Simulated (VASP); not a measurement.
Here is a VASP 6.6.1 calculation.

The input INCAR:

```
SYSTEM = P
  PREC = Accurate
  ENCUT = 520
  EDIFF = 1E-7
  ISMEAR = -1
  SIGMA = 0.1
  LREAL = .FALSE.
  LASPH = .TRUE.
  NELM = 100
  ALGO = Normal
  ISIF = 2
  LWAVE = .FALSE.
  LCHARG = .TRUE.
  GGA = PS
  LELF = .TRUE.
  LVHAR = .TRUE.
  NBANDS = 14
```

Contents of KPOINTS:

```
regular mesh
0
G
  9 9 14
  0 0 0
```

POSCAR

```
P
1.0
    4.5554850039      0.0000000000      0.0000000000
   -2.2777425020      3.9451657399      0.0000000000
    0.0000000000      0.0000000000      2.5817214824
P
3
Direct
    0.0000000000      0.0000000000      0.0000000000
    0.3333333333      0.6666666667      0.5000000000
    0.6666666667      0.3333333333      0.5000000000
```

Potentials or basis: VASP PAW PBE potentials, release 64 (P).

Launch:

```console
$ cat potpaw_PBE.64/P/POTCAR > POTCAR
$ mpirun -np 1 vasp_std > vasp.out
```

(1) Estimate the pressure.

(2) Predict the band gap on the k mesh.

Answers

(1) -9.7 GPa.

(2) zero (an odd number of electrons rules out a gap without spin polarisation).

Caveat: the cell stands under tension; the PAW data sets were made with another functional, which shifts forces and pressure a little; an odd number of electrons without spin polarisation forces a metal; a magnetic or distorted state may lie lower.

Cost: the PBEsol single point behind this (3 atoms in its input) took 56 s of wall time on one MPI rank of AMD EPYC 7R13 (Zen 3). The host was shared, so the time is rough.
